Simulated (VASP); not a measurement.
# TiO2 (Imm2) in VASP: relaxation of cell and atoms with PBE+D3(BJ)+U

Aim: the relaxation of cell and atoms of TiO2 with PBE+D3(BJ)+U.

Program: VASP 6.6.1. These are calculated values, not measurements. Logs are shortened: lines on timing, memory, paths and dates and some standing lists are left out, and cuts for length are marked.

## (1) The cell of the first run

Symmetry: Imm2, No. 44, orthorhombic system. Conventional cell: a = 3.842 Å, b = 4.091 Å, c = 9.306 Å, α = 90.00°, β = 90.00°, γ = 90.00°. Within 2.6 Å of Ti (site symmetry mm2) lie 6 O at 1.93 to 2.06 Å. Within 2.6 Å of Ti (site symmetry mm2) lie 6 O at 1.97 to 2.19 Å. Within 2.7 Å of O (site symmetry mm2) lie 3 Ti at 1.95 to 2.19 Å and 2 O at 2.60 Å. Within 3.0 Å of O (site symmetry mm2) lie 3 Ti at 2.05 to 2.06 Å and 8 O at 2.75 to 2.97 Å. O (site symmetry mm2) has 3 Ti at 1.93 to 2.06 Å within 2.6 Å. O (site symmetry mm2) has 3 Ti at 1.97 to 2.06 Å and 2 O at 2.60 Å within 2.7 Å.

## (2) Relaxation of cell and atoms, PBE+D3(BJ)+U (atoms taken out)

Input file INCAR:

```
SYSTEM = TiO2
ALGO = Normal
EDIFF = 1E-7
EDIFFG = -0.0325
ENCUT = 600
GGA = PE
GGA_COMPAT = .FALSE.
IBRION = 2
ISIF = 3
ISMEAR = 0
IVDW = 12
LASPH = .TRUE.
LCHARG = .FALSE.
LDAU = .TRUE.
LDAUJ = 0 0
LDAUL = 2 -1
LDAUPRINT = 1
LDAUTYPE = 2
LDAUU = 4 0
LMAXMIX = 4
LREAL = .FALSE.
LWAVE = .FALSE.
NELM = 200
NELMIN = 4
NSW = 90
PREC = Accurate
SIGMA = 0.1
```

Input file KPOINTS:

```
k-points
0
G
  6 6 6
  0 0 0
```

Input file POSCAR:

```
TiO2
1.0
   -1.9209408498      2.0454055511      4.6528690878
    1.9209408498     -2.0454055511      4.6528690878
    1.9209408498      2.0454055511     -4.6528690878
Ti O
2 4
Direct
    0.6168361557      0.1168361557      0.5000000000
    0.8853204206      0.8853204206      0.0000000000
    0.6496404441      0.6496404441      0.0000000000
    0.1072202834      0.1072202834      0.0000000000
    0.4094316091      0.9094316091      0.5000000000
    0.8379300163      0.3379300163      0.5000000000
```

Potentials or basis: VASP PAW PBE potentials, release 64 (Ti_sv, O).

Command:

```bash
> cat potpaw_PBE.64/Ti_sv/POTCAR potpaw_PBE.64/O/POTCAR > POTCAR
> mpirun -np 1 vasp_std > vasp.out
```

OUTCAR:

```text
SYSTEM = TiO2
   EDIFF = 1E-7
   EDIFFG = -0.0325
   ENCUT = 600
   GGA = PE
   IBRION = 2
   ISIF = 3
   ISMEAR = 0
   IVDW = 12
   LASPH = .TRUE.
   LREAL = .FALSE.
   NELM = 200
   NELMIN = 4
   NSW = 90
   PREC = Accurate
 IVDW          = 12

 ion  position               nearest neighbor table
   1  0.617  0.117  0.500-   5 1.93   3 1.95   3 1.95   4 2.05   4 2.05   6 2.06
   2  0.885  0.885  0.000-   6 1.97   6 1.97   5 2.06   5 2.06   4 2.06   3 2.19
   3  0.650  0.650  0.000-   1 1.95   1 1.95   2 2.19
   4  0.107  0.107  0.000-   1 2.05   1 2.05   2 2.06
   5  0.409  0.909  0.500-   1 1.93   2 2.06   2 2.06
   6  0.838  0.338  0.500-   2 1.97   2 1.97   1 2.06

  LATTYP: Found a body centered orthorhombic cell.
 ALAT       =     3.8418816996
 B/A-ratio  =     1.0647936147
 C/A-ratio  =     2.4221823844

  Lattice vectors:

 A1 = (  -1.9209408498,   2.0454055511,   4.6528690878)
 A2 = (   1.9209408498,  -2.0454055511,   4.6528690878)
 A3 = (   1.9209408498,   2.0454055511,  -4.6528690878)

Analysis of symmetry for initial positions (statically):
=====================================================================
 Subroutine PRICEL returns:
 Original cell was already a primitive cell.

 Routine SETGRP: Setting up the symmetry group for a
 body centered orthorhombic supercell.

 Subroutine GETGRP returns: Found  4 space group operations
 (whereof  4 operations were pure point group operations)
 out of a pool of  8 trial point group operations.

The static configuration has the point symmetry C_2v.

Analysis of symmetry for dynamics (positions and initial velocities):
=====================================================================
 Subroutine PRICEL returns:
 Original cell was already a primitive cell.

 Routine SETGRP: Setting up the symmetry group for a
 body centered orthorhombic supercell.

 Subroutine GETGRP returns: Found  4 space group operations
 (whereof  4 operations were pure point group operations)
 out of a pool of  8 trial point group operations.
[... 406 lines left out ...]
  o =  0.0985  v =  0.0000  0.0000  0.0000  0.0000  0.0000  0.0000  1.0000 -0.0000  0.0000  0.0000      0.0000  0.0000  0.0000  0.0000  0.0000  0.0000  0.0000  0.0000  0.0000  0.0000
  o =  0.0987  v =  0.0000  0.0000 -0.0000 -1.0000  0.0000  0.0000  0.0000  0.0000  0.0000  0.0000      0.0000  0.0000  0.0000  0.0000  0.0000  0.0000  0.0000  0.0000  0.0000  0.0000
  o =  0.0987  v =  0.0000  0.0000  0.0000  0.0000  0.0000  0.0000  0.0000 -0.0000 -1.0000  0.0000      0.0000  0.0000  0.0000  0.0000  0.0000  0.0000  0.0000  0.0000  0.0000  0.0000
  o =  0.1036  v =  1.0000  0.0000  0.0000  0.0000  0.0000  0.0000  0.0000  0.0000  0.0000  0.0000      0.0000  0.0000  0.0000  0.0000  0.0000  0.0000  0.0000  0.0000  0.0000  0.0000
  o =  0.1036  v =  0.0000  0.0000  0.0000  0.0000  0.0000  1.0000  0.0000  0.0000  0.0000  0.0000      0.0000  0.0000  0.0000  0.0000  0.0000  0.0000  0.0000  0.0000  0.0000  0.0000
  o =  0.2435  v =  0.0000  0.0000  0.0000  0.0000  0.0000  0.0000  0.0000 -0.0314  0.0000 -0.9995      0.0000  0.0000  0.0000  0.0000  0.0000  0.0000  0.0000  0.0000  0.0000  0.0000
  o =  0.2435  v =  0.0000  0.0000 -0.0314  0.0000 -0.9995  0.0000  0.0000  0.0000  0.0000  0.0000      0.0000  0.0000  0.0000  0.0000  0.0000  0.0000  0.0000  0.0000  0.0000  0.0000
  o =  0.2476  v =  0.0000  0.0000  0.0000  0.0000  0.0000  0.0000 -0.0000 -0.9995  0.0000  0.0314      0.0000  0.0000  0.0000  0.0000  0.0000  0.0000  0.0000  0.0000  0.0000  0.0000
  o =  0.2476  v =  0.0000 -0.0000 -0.9995  0.0000  0.0314  0.0000  0.0000  0.0000  0.0000  0.0000      0.0000  0.0000  0.0000  0.0000  0.0000  0.0000  0.0000  0.0000  0.0000  0.0000

atom =   2  type =  1  l = 2

 onsite density matrix

spin component  1

  0.1036  0.0000 -0.0000  0.0000  0.0000
  0.0000  0.0985  0.0000 -0.0000  0.0000
 -0.0000  0.0000  0.2476 -0.0000 -0.0000
  0.0000 -0.0000 -0.0000  0.0987 -0.0000
  0.0000  0.0000 -0.0000 -0.0000  0.2435

spin component  2

  0.1036  0.0000 -0.0000  0.0000  0.0000
  0.0000  0.0985  0.0000 -0.0000  0.0000
 -0.0000  0.0000  0.2476 -0.0000 -0.0000
  0.0000 -0.0000 -0.0000  0.0987 -0.0000
  0.0000  0.0000 -0.0000 -0.0000  0.2435

 occupancies and eigenvectors

  o =  0.0985  v =  0.0000  1.0000  0.0000  0.0000  0.0000  0.0000  0.0000  0.0000  0.0000  0.0000      0.0000  0.0000  0.0000  0.0000  0.0000  0.0000  0.0000  0.0000  0.0000  0.0000
  o =  0.0985  v =  0.0000  0.0000  0.0000  0.0000  0.0000  0.0000  1.0000  0.0000  0.0000  0.0000      0.0000  0.0000  0.0000  0.0000  0.0000  0.0000  0.0000  0.0000  0.0000  0.0000
  o =  0.0987  v =  0.0000  0.0000 -0.0000 -1.0000  0.0000  0.0000  0.0000  0.0000  0.0000  0.0000      0.0000  0.0000  0.0000  0.0000  0.0000  0.0000  0.0000  0.0000  0.0000  0.0000
  o =  0.0987  v =  0.0000  0.0000  0.0000  0.0000  0.0000  0.0000  0.0000 -0.0000 -1.0000  0.0000      0.0000  0.0000  0.0000  0.0000  0.0000  0.0000  0.0000  0.0000  0.0000  0.0000
  o =  0.1036  v =  1.0000  0.0000  0.0000  0.0000  0.0000  0.0000  0.0000  0.0000  0.0000  0.0000      0.0000  0.0000  0.0000  0.0000  0.0000  0.0000  0.0000  0.0000  0.0000  0.0000
  o =  0.1036  v =  0.0000  0.0000  0.0000  0.0000  0.0000  1.0000  0.0000  0.0000  0.0000  0.0000      0.0000  0.0000  0.0000  0.0000  0.0000  0.0000  0.0000  0.0000  0.0000  0.0000
  o =  0.2435  v =  0.0000  0.0000  0.0000  0.0000  0.0000  0.0000 -0.0000 -0.0119 -0.0000 -0.9999      0.0000  0.0000  0.0000  0.0000  0.0000  0.0000  0.0000  0.0000  0.0000  0.0000
  o =  0.2435  v =  0.0000 -0.0000 -0.0119 -0.0000 -0.9999  0.0000  0.0000  0.0000  0.0000  0.0000      0.0000  0.0000  0.0000  0.0000  0.0000  0.0000  0.0000  0.0000  0.0000  0.0000
  o =  0.2476  v =  0.0000  0.0000  0.0000  0.0000  0.0000  0.0000  0.0000 -0.9999  0.0000  0.0119      0.0000  0.0000  0.0000  0.0000  0.0000  0.0000  0.0000  0.0000  0.0000  0.0000
  o =  0.2476  v =  0.0000  0.0000 -0.9999  0.0000  0.0119  0.0000  0.0000  0.0000  0.0000  0.0000      0.0000  0.0000  0.0000  0.0000  0.0000  0.0000  0.0000  0.0000  0.0000  0.0000

--------------------------------------- Ionic step       15  -------------------------------------------

 number of electron      48.0000002 magnetization

 Free energy of the ion-electron system (eV)
  ---------------------------------------------------
  ext. energy  EPLUGINS =         0.00000000
  ---------------------------------------------------
  free energy    TOTEN  =       -48.52211031 eV

  energy without entropy =      -48.52211031  energy(sigma->0) =      -48.52211031

 E-fermi :   3.7835     XC(G=0): -10.5406

 val. band max:        3.2342837174   @ k =   0.5000   0.5000   0.0000
 cond. band min:       5.8283273701   @ k =   0.0000   0.0000   0.0000
 fundamental gap:      2.5940436528
 Fermi energy:         3.7834696287

 k-point     1 :       0.0000    0.0000    0.0000
  band No.  band energies     occupation
      1     -54.3136      2.00000
      2     -54.2658      2.00000
      3     -30.6620      2.00000
      4     -30.4683      2.00000
      5     -30.4681      2.00000
      6     -30.4094      2.00000
[... 733 lines left out ...]
     27       7.2097      0.00000
     28       7.2551      0.00000

 [... further k-points ...]

------------------------ aborting loop because EDIFF is reached ----------------------------------------

 Edisp (eV)   -1.29480

 E8    (eV) :    -0.5136
[... 29 lines left out ...]
  FREE ENERGIE OF THE ION-ELECTRON SYSTEM (eV)
  ---------------------------------------------------
  free  energy   TOTEN  =       -49.8169087418 eV

  energy  without entropy=      -49.8169087418  energy(sigma->0) =      -49.81690874

 reached required accuracy - stopping structural energy minimisation
```

OSZICAR:

```text
N       E                     dE             d eps       ncg     rms          rms(c)
DAV:   1     0.733438919652E+03    0.73344E+03   -0.27132E+04  2576   0.218E+03
DAV:   2     0.610157763840E+02   -0.67242E+03   -0.65163E+03  2832   0.619E+02
[... 179 lines left out ...]
DAV:   2    -0.485221291044E+02   -0.24533E-03   -0.33571E-03  2628   0.490E-01    0.482E-02
DAV:   3    -0.485221170392E+02    0.12065E-04   -0.22056E-04  3680   0.149E-01    0.235E-02
DAV:   4    -0.485221094351E+02    0.76041E-05   -0.25486E-05  3548   0.588E-02    0.626E-03
DAV:   5    -0.485221099738E+02   -0.53868E-06   -0.54121E-06  3312   0.274E-02    0.345E-03
DAV:   6    -0.485221101551E+02   -0.18133E-06   -0.56007E-07  2968   0.824E-03    0.188E-03
DAV:   7    -0.485221103203E+02   -0.16513E-06   -0.13000E-07  1704   0.432E-03    0.458E-04
DAV:   8    -0.485221103134E+02    0.68121E-08   -0.46158E-08  1508   0.274E-03
  15 F= -.49816909E+02 E0= -.49816909E+02  d E =-.611936E-04
```

CONTCAR:

```text
TiO2
   1.00000000000000
    -1.9210181142864560    1.9219321765121529    4.8111839316577942
     1.9210181142864560   -1.9219321765121529    4.8111839316577942
     1.9210181142864560    1.9219321765121529   -4.8111839316577942
  Ti              O
     2     4
Direct
     0.6260590833948928    0.1260590833948928    0.5000000000000000
     0.8761122594640091    0.8761122594640091    0.0000000000000000
     0.6677726973169608    0.6677726973169608    0.0000000000000000
     0.0843367412298674    0.0843367412298674    0.0000000000000000
     0.4177768795879627    0.9177768795879629    0.5000000000000000
     0.8343212682063040    0.3343212682063041    0.5000000000000000

  0.00000000E+00  0.00000000E+00  0.00000000E+00
  0.00000000E+00  0.00000000E+00  0.00000000E+00
  0.00000000E+00  0.00000000E+00  0.00000000E+00
  0.00000000E+00  0.00000000E+00  0.00000000E+00
  0.00000000E+00  0.00000000E+00  0.00000000E+00
  0.00000000E+00  0.00000000E+00  0.00000000E+00
```

Wall time 27 min (1 thread of AMD EPYC 9R45 (Zen 5), shared host); peak memory 0.38 GiB.

What came out:

```
Free energy                           : -49.8169 eV
Relaxed volume                        : 11.84 Å³/atom
Relaxed cell                          : a = 5.526 Å, b = 5.526 Å, c = 5.526 Å, α = 139.31°, β = 139.29°, γ = 58.92°
Space group after relaxing (to 0.1 Å) : I4_1/amd (No. 141)
Energy gained by relaxing             : 102.1 meV/atom
Ionic steps                           : 15
Pressure after relaxing               : 0.0 GPa
Largest force after relaxing          : 0.010 eV/Å
Band gap on the k mesh                : 2.59 eV (least direct gap 2.93 eV)
Dispersion energy per atom            : -0.216 eV
```

Forces in eV/Å, atoms in the order of the input:
```
Ti   0.000  0.000 -0.007
Ti   0.000  0.000  0.001
O    0.000  0.000 -0.006
O    0.000  0.000  0.008
O    0.000  0.000 -0.006
O    0.000  0.000  0.010
```

Stress tensor (GPa, compression positive):
```
 0.06  0.00  0.00
 0.00 -0.10  0.00
 0.00  0.00  0.12
```

Step by step:
```
step  energy change (eV)  largest force (eV/Å)  pressure (GPa)  volume (Å³)
   1              0.0000                2.4181          -10.04        73.13
   2             -0.2590                0.9105           16.09        65.32
   3             -0.3597                0.9430            5.63        67.85
   4             -0.5416                0.3753            1.68        69.27
   5             -0.5466                0.4678            1.07        69.56
   6             -0.5745                0.3551           -0.91        70.42
   7             -0.5811                0.3168           -2.30        71.08
   8             -0.5966                0.2818           -0.25        70.63
   9             -0.5983                0.2657            0.71        70.43
  10             -0.6050                0.2147            0.55        70.58
  11             -0.6119                0.0777            0.21        70.94
  12             -0.6119                0.0726            0.21        70.95
  13             -0.6123                0.0578           -0.13        71.10
  14             -0.6124                0.0386           -0.06        71.07
  15             -0.6124                0.0103            0.03        71.05
```

Final structure:
```yaml
crystal:
  lattice:
    - [-1.92102, 1.92193, 4.81118]
    - [1.92102, -1.92193, 4.81118]
    - [1.92102, 1.92193, -4.81118]
  atoms:
    - { symbol: Ti, position: [0.62606, 0.12606, 0.50000] }
    - { symbol: Ti, position: [0.87611, 0.87611, 0.00000] }
    - { symbol: O, position: [0.66777, 0.66777, 0.00000] }
    - { symbol: O, position: [0.08434, 0.08434, 0.00000] }
    - { symbol: O, position: [0.41778, 0.91778, 0.50000] }
    - { symbol: O, position: [0.83432, 0.33432, 0.50000] }
```

Eigenvalues of the final occupation matrices:
```csv
site,spin,trace,eigenvalues
site 1 d,1,0.79,0.10 0.10 0.10 0.24 0.25
site 1 d,2,0.79,0.10 0.10 0.10 0.24 0.25
site 2 d,1,0.79,0.10 0.10 0.10 0.24 0.25
site 2 d,2,0.79,0.10 0.10 0.10 0.24 0.25
```

Caveat: the cell differs from its parent crystal (atoms taken out).
